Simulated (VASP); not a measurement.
# PtSe2 (P-3m1) in VASP: relaxation of volume and atoms at fixed shape with PBE

Aim: the relaxation of volume and atoms at fixed shape of PtSe2 with PBE.

All numbers are computed with VASP 6.6.1; they aren't measurements. Logs are shortened: lines on timing, memory, paths and dates and some standing lists are left out, and cuts for length are marked.

### 1 The cell of the first run

It takes space group P-3m1 (No. 164, trigonal). Conventional cell: a = 3.724 Å, b = 3.724 Å, c = 5.062 Å, α = 90.00°, β = 90.00°, γ = 120.00°. Pt (site symmetry -3m) has 6 Se at 2.49 Å within 3.3 Å. Within 3.4 Å of Se (site symmetry 3m) lie 3 Pt at 2.49 Å and 6 Se at 3.32 Å.

### 2 Relaxation of volume and atoms at fixed shape, PBE

Contents of INCAR:

```
PREC = Accurate ; ENCUT = 500
EDIFF = 1E-7 ; ISMEAR = 1
SIGMA = 0.15 ; LREAL = F
LASPH = T ; NELM = 120
ALGO = Normal ; ISIF = 8
LWAVE = F ; LCHARG = F
GGA = PE ; IBRION = 2
NSW = 80 ; EDIFFG = -0.05
GGA_COMPAT = F ; NELMIN = 4
```

Contents of KPOINTS:

```
regular mesh
0
Gamma
  8 8 5
```

Contents of POSCAR:

```
PtSe2
1.0
    3.7240000000      0.0000000000      0.0000000000
   -1.8620000000      3.2250800000      0.0000000000
    0.0000000000      0.0000000000      5.0620000000
Pt Se
1 2
Direct
    0.0000000000      0.0000000000      0.0000000000
    0.3333333333      0.6666666667      0.2500000000
    0.6666666667      0.3333333333      0.7500000000
```

Potentials or basis: VASP PAW PBE potentials, release 64 (Pt, Se).

Started as:

```sh
$ cat potpaw_PBE.64/Pt/POTCAR potpaw_PBE.64/Se/POTCAR > POTCAR
$ mpirun -np 1 vasp_std > vasp.out
```

OUTCAR:

```text
PREC = Accurate
   ENCUT = 500
   EDIFF = 1E-7
   ISMEAR = 1
   LREAL = F
   LASPH = T
   NELM = 120
   ISIF = 8
   GGA = PE
   IBRION = 2
   NSW = 80
   EDIFFG = -0.05
   NELMIN = 4

 ion  position               nearest neighbor table
   1  0.000  0.000  0.000-   2 2.49   3 2.49   3 2.49   2 2.49   3 2.49   2 2.49
   2  0.333  0.667  0.250-   1 2.49   1 2.49   1 2.49
   3  0.667  0.333  0.750-   1 2.49   1 2.49   1 2.49

  LATTYP: Found a hexagonal cell.
 ALAT       =     3.7240000000
 C/A-ratio  =     1.3592910849

  Lattice vectors:

 A1 = (   3.7240000000,   0.0000000000,   0.0000000000)
 A2 = (  -1.8620000000,   3.2250800000,   0.0000000000)
 A3 = (   0.0000000000,   0.0000000000,   5.0620000000)

Analysis of symmetry for initial positions (statically):
=====================================================================
 Subroutine PRICEL returns:
 Original cell was already a primitive cell.

 Routine SETGRP: Setting up the symmetry group for a
 hexagonal supercell.

 Subroutine GETGRP returns: Found 12 space group operations
 (whereof 12 operations were pure point group operations)
 out of a pool of 24 trial point group operations.

The static configuration has the point symmetry D_3d.

Analysis of symmetry for dynamics (positions and initial velocities):
=====================================================================
 Subroutine PRICEL returns:
 Original cell was already a primitive cell.

 Routine SETGRP: Setting up the symmetry group for a
 hexagonal supercell.

 Subroutine GETGRP returns: Found 12 space group operations
 (whereof 12 operations were pure point group operations)
 out of a pool of 24 trial point group operations.

The dynamic configuration has the point symmetry D_3d.

 Subroutine INISYM returns: Found 12 space group operations
 (whereof 12 operations are pure point group operations),
 and found     1 'primitive' translations

----------------------------------------------------------------------------------------

                                     Primitive cell

  volume of cell :      60.7956

  direct lattice vectors                    reciprocal lattice vectors
     3.724000000  0.000000000  0.000000000     0.268528464  0.155034914  0.000000000
    -1.862000000  3.225080000  0.000000000     0.000000000  0.310069828  0.000000000
     0.000000000  0.000000000  5.062000000     0.000000000  0.000000000  0.197550375

  length of vectors
     3.724000000  3.724001209  5.062000000     0.310069928  0.310069828  0.197550375

  position of ions in fractional coordinates (direct lattice)
     0.000000000  0.000000000  0.000000000
     0.333333333  0.666666667  0.250000000
     0.666666667  0.333333333  0.750000000

  ion indices of the primitive-cell ions
   primitive index   ion index
                 1           1
                 2           2
                 3           3

----------------------------------------------------------------------------------------

 KPOINTS: regular mesh

Automatic generation of k-mesh.
 Grid dimensions read from file:
 generate k-points for:    8    8    5

 Generating k-lattice:

  Cartesian coordinates                     Fractional coordinates (reciprocal lattice)
     0.033566058  0.019379364  0.000000000     0.125000000 -0.000000000  0.000000000
     0.000000000  0.038758728  0.000000000     0.000000000  0.125000000  0.000000000
     0.000000000  0.000000000  0.039510075     0.000000000  0.000000000  0.200000000

  Length of vectors
     0.038758741  0.038758728  0.039510075

  Shift w.r.t. Gamma in fractional coordinates (k-lattice)
     0.000000000  0.000000000  0.000000000

 Subroutine IBZKPT returns following result:
 ===========================================

 Found     40 irreducible k-points:

 Following reciprocal coordinates:
            Coordinates               Weight
  0.000000  0.000000  0.000000      1.000000
  0.125000 -0.000000  0.000000      6.000000
  0.250000 -0.000000  0.000000      6.000000
  0.375000  0.000000  0.000000      6.000000
  0.500000 -0.000000  0.000000      3.000000
  0.125000  0.125000  0.000000      6.000000
[... 16 lines left out ...]
 -0.125000  0.500000  0.200000     12.000000
  0.250000  0.250000  0.200000     12.000000
 [... further k-points ...]
   k-points           NKPTS =     40   k-points in BZ     NKDIM =     40   number of bands    NBANDS=     15
   number of dos      NEDOS =    301   number of ions     NIONS =      3
   total plane-waves  NPLWV =  31360
   dimension x,y,z NGX =    28 NGY =   28 NGZ =   40
   dimension x,y,z NGXF=    56 NGYF=   56 NGZF=   80
   ions per type =               1   2
   NGX,Y,Z   is equivalent  to a cutoff of  12.50, 12.50, 13.14 a.u.
   NGXF,Y,Z  is equivalent  to a cutoff of  25.00, 25.00, 26.27 a.u.
 SYSTEM =  unknown system
   PREC   = accura    normal or accurate (medium, high low for compatibility)
   ISTART =      0    job   : 0-new  1-cont  2-samecut
   ICHARG =      2    charge: 1-file 2-atom 10-const
   ISPIN  =      1    spin polarized calculation?
   LNONCOLLINEAR =      F non collinear calculations
   LSORBIT =      F    spin-orbit coupling
   LASPH  =      T    aspherical Exc in radial PAW
   ENCUT  =  500.0 eV  36.75 Ry    6.06 a.u.   6.79  6.79  9.23*2*pi/ulx,y,z
   NELM   =    120;   NELMIN=  4; NELMDL= -5     # of ELM steps
   EDIFF  = 0.1E-06   stopping-criterion for ELM
   LREAL  =      F    real-space projection
   EDIFFG = -.5E-01   stopping-criterion for IOM
   NSW    =     80    number of steps for IOM
   IBRION =      2    ionic relax: 0-MD 1-quasi-New 2-CG
   NFREE  =      1    steps in history (QN), initial steepest desc. (CG)
   ISIF   =      8    stress and relaxation
   ISYM   =      2    0-nonsym 1-usesym 2-fastsym
   POTIM  = 0.5000    time-step for ionic-motion
   TEBEG  =    0.0;   TEEND  =   0.0 temperature during run
   PSTRESS=    0.0 pullay stress
   NELECT =      22.0000    total number of electrons
   NUPDOWN=      -1.0000    fix difference up-down
   EMIN   =  10.00;   EMAX   =-10.00  energy-range for DOS
   EFERMI =   0.00;   METHOD = LEGACY
   ISMEAR =     1;   SIGMA  =   0.15  broadening in eV -4-tet -1-fermi 0-gaus
   EFERMI_NEDOS =   21; number of points for ismear=-14 and -15
   IALGO  =     38    algorithm
   IMIX   =      4    mixing-type and parameters
     AMIX     =   0.40;   BMIX     =  1.00
     AMIX_MAG =   1.60;   BMIX_MAG =  1.00
  volume/ion in A,a.u.               =      20.27       136.76
  Fermi-wavevector in a.u.,A,eV,Ry     =   1.166608  2.204569 18.517179  1.360974
  Thomas-Fermi vector in A             =   2.303119
   LORBIT       =      0    0 simple, 1 ext, 2 COOP (PROOUT), +10 PAW based schemes
   GGA     = PE    functional components
   LHFCALC =     F    Hartree Fock is set to
   AEXX    =    0.0000 exact exchange contribution
   IVDW    =     0    specifies the selected vdW correction
   LEPSILON=     F    determine dielectric tensor
   LRPA    =     F    only Hartree local field effects (RPA)
 conjugate gradient relaxation of ions
 non-spin polarized calculation
 Methfessel and Paxton  Order N= 1 SIGMA  =   0.15
  energy-cutoff  :      500.00
  volume of cell :       60.80
 maximum number of plane-waves:      1556
 NGX is ok and might be reduce to    28

--------------------------------------- Ionic step        1  -------------------------------------------

 number of electron      21.9999999 magnetization

 Free energy of the ion-electron system (eV)
  ---------------------------------------------------
  ext. energy  EPLUGINS =         0.00000000
  ---------------------------------------------------
  free energy    TOTEN  =       -14.18529673 eV

  energy without entropy =      -14.18532817  energy(sigma->0) =      -14.18530721

------------------------ aborting loop because EDIFF is reached ----------------------------------------

  FORCE on cell =-STRESS in cart. coord.  units (eV):
  Direction    XX          YY          ZZ          XY          YZ          ZX
  --------------------------------------------------------------------------------------
  -------------------------------------------------------------------------------------
  Total        2.9982447      2.9982473      2.3080939      0.0000000      0.0000000      0.0000000
  in kB       79.0142370     79.0143054     60.8263499      0.0000000      0.0000000      0.0000000
  external PRESSURE =      72.9516308 kB  Pullay stress =       0.0000000 kB
[... 22 lines left out ...]
  energy  without entropy=      -14.1853281697  energy(sigma->0) =      -14.18530721

--------------------------------------- Ionic step        2  -------------------------------------------

 number of electron      22.0000004 magnetization

 E-fermi :   4.8160     XC(G=0): -10.0226

 val. band max:        4.8070030722   @ k =   0.0000   0.1250   0.2000
 cond. band min:       4.8564434911   @ k =  -0.1250   0.3750   0.2000
 fundamental gap:      0.0494404190
 Fermi energy:         4.8160493592

 k-point     1 :       0.0000    0.0000    0.0000
  band No.  band energies     occupation
      1      -9.7325      2.00000
      2      -7.6608      2.00000
      3      -1.2825      2.00000
      4      -0.4976      2.00000
      5      -0.4976      2.00000
      6       1.5702      2.00000
      7       1.5702      2.00000
      8       2.5738      2.00000
      9       3.9459      2.00000
     10       3.9459      2.00000
     11       5.1910     -0.00232
     12       5.9669     -0.00000
     13       5.9669     -0.00000
     14       8.1301      0.00000
     15       8.7514      0.00000
[... 397 lines left out ...]
 k-point    24 :       0.2500    0.2500    0.2000
  band No.  band energies     occupation
      1      -8.4870      2.00000
      2      -8.0845      2.00000
      3      -0.8952      2.00000
      4      -0.3396      2.00000
      5       0.0005      2.00000
      6       0.6386      2.00000
      7       0.8812      2.00000
      8       2.0246      2.00000
      9       2.1733      2.00000
     10       2.7574      2.00000
     11       3.5224      2.00000
     12       5.0835     -0.03019
     13       5.9669     -0.00000
     14       9.3332      0.00000
     15      11.9308      0.00000

 [... further k-points ...]

------------------------ aborting loop because EDIFF is reached ----------------------------------------

  FORCE on cell =-STRESS in cart. coord.  units (eV):
  Direction    XX          YY          ZZ          XY          YZ          ZX
  --------------------------------------------------------------------------------------
  -------------------------------------------------------------------------------------
  Total       -3.7719992     -3.7720025     -2.7994426      0.0000000      0.0000000      0.0000000
  in kB      -87.2299840    -87.2300595    -64.7389679      0.0000000      0.0000000      0.0000000
  external PRESSURE =     -79.7330038 kB  Pullay stress =       0.0000000 kB
[... 170 lines left out ...]
  energy  without entropy=      -14.2607550522  energy(sigma->0) =      -14.26050888

--------------------------------------- Ionic step        7  -------------------------------------------

 number of electron      21.9999999 magnetization

 Free energy of the ion-electron system (eV)
  ---------------------------------------------------
  ext. energy  EPLUGINS =         0.00000000
  ---------------------------------------------------
  free energy    TOTEN  =       -14.26240422 eV

  energy without entropy =      -14.26310058  energy(sigma->0) =      -14.26263634

 E-fermi :   5.7932     XC(G=0): -10.3351

 val. band max:        5.7433548394   @ k =   0.0000   0.1250   0.2000
 cond. band min:       5.8467835589   @ k =  -0.1250   0.3750   0.2000
 fundamental gap:      0.1034287194
 Fermi energy:         5.7932163688

 k-point     1 :       0.0000    0.0000    0.0000
  band No.  band energies     occupation
      1      -9.4684      2.00000
      2      -6.9704      2.00000
      3      -0.9466      2.00000
      4      -0.3102      2.00000
      5      -0.3102      2.00000
      6       2.0222      2.00000
      7       2.0222      2.00000
      8       3.3330      2.00000
      9       4.7280      2.00000
     10       4.7280      2.00000
     11       6.1071     -0.01172
     12       7.1342     -0.00000
     13       7.1342     -0.00000
     14       9.4991      0.00000
     15       9.5607      0.00000
[... 397 lines left out ...]
 k-point    24 :       0.2500    0.2500    0.2000
  band No.  band energies     occupation
      1      -7.9911      2.00000
      2      -7.5322      2.00000
      3      -0.5842      2.00000
      4      -0.0630      2.00000
      5       0.3329      2.00000
      6       1.0973      2.00000
      7       1.3485      2.00000
      8       2.5196      2.00000
      9       2.8075      2.00000
     10       3.4165      2.00000
     11       4.3052      2.00000
     12       6.1030     -0.01287
     13       7.0135     -0.00000
     14      10.6070      0.00000
     15      12.8408      0.00000

 [... further k-points ...]

------------------------ aborting loop because EDIFF is reached ----------------------------------------

  FORCE on cell =-STRESS in cart. coord.  units (eV):
  Direction    XX          YY          ZZ          XY          YZ          ZX
  --------------------------------------------------------------------------------------
  -------------------------------------------------------------------------------------
  Total       -0.0871329     -0.0871330      0.3096351      0.0000000      0.0000000      0.0000000
  in kB       -2.1636632     -2.1636651      7.6887831      0.0000000      0.0000000      0.0000000
  external PRESSURE =       1.1204849 kB  Pullay stress =       0.0000000 kB
[... 18 lines left out ...]
  FREE ENERGIE OF THE ION-ELECTRON SYSTEM (eV)
  ---------------------------------------------------
  free  energy   TOTEN  =       -14.2624042236 eV

  energy  without entropy=      -14.2631005843  energy(sigma->0) =      -14.26263634

 reached required accuracy - stopping structural energy minimisation
```

Run time: 2.6 min. Hardware: 1 thread of Intel Xeon 8481C, shared host; peak memory 0.21 GiB.

What came out:

```yaml
Free_energy: -14.2624 eV
Relaxed_volume: 21.51 Å³/atom
Relaxed_cell: a = 3.799 Å, b = 3.799 Å, c = 5.163 Å, α = 90.00°, β = 90.00°, γ = 120.00°
Space_group_after_relaxing_to_0.1_Å: P-3m1 (No. 164)
Energy_gained_by_relaxing: 25.7 meV/atom
Ionic_steps: 7
Pressure_after_relaxing: 0.1 GPa
Largest_force_after_relaxing: 0.020 eV/Å
Band_gap_on_the_k_mesh: zero (bands 11 and 12 overlap by 0.26 eV)
```

Forces on the atoms (eV/Å):
```
Pt   0.000  0.000  0.000
Se   0.000  0.000 -0.020
Se   0.000  0.000  0.020
```

Stress tensor (GPa, compression positive):
```
-0.22  0.00  0.00
 0.00 -0.22  0.00
 0.00  0.00  0.77
```

Step by step:
```csv
step,energy change (eV),largest force (eV/Å),pressure (GPa),volume (Å³)
1,0.0000,0.5991,7.30,60.80
2,0.0903,0.9931,-7.97,69.28
3,-0.0739,0.1334,-0.01,63.99
4,-0.0739,0.1203,0.11,63.92
5,-0.0739,0.1075,0.24,63.86
6,-0.0751,0.0854,0.20,64.02
7,-0.0771,0.0201,0.11,64.52
```

Final structure:
```
Pt Se
1.0
     3.79857    0.00000    0.00000
    -1.89928    3.28966    0.00000
     0.00000    0.00000    5.16336
Pt Se
1 2
Direct
  0.00000 0.00000 0.00000
  0.33333 0.66667 0.24851
  0.66667 0.33333 0.75149
```

Levels at points of the mesh, in eV from the Fermi level:
| k point | band 9 | band 10 | band 11 | band 12 | band 13 | band 14 |
| --- | --- | --- | --- | --- | --- | --- |
| (0.00, 0.00, 0.00) | -1.07 | -1.07 | 0.31 | 1.34 | 1.34 | 3.71 |
| (0.50, 0.00, 0.00) | -3.32 | -3.25 | -2.89 | 0.60 | 2.11 | 4.54 |

Caveat: spin-orbit coupling is left out, which moves the levels of the heavy elements; the relaxation stopped at a loose force limit of 0.05 eV/Å, so its end isn't a converged minimum.

The gap in the log of VASP goes by the Fermi energy; the results here count the filled bands.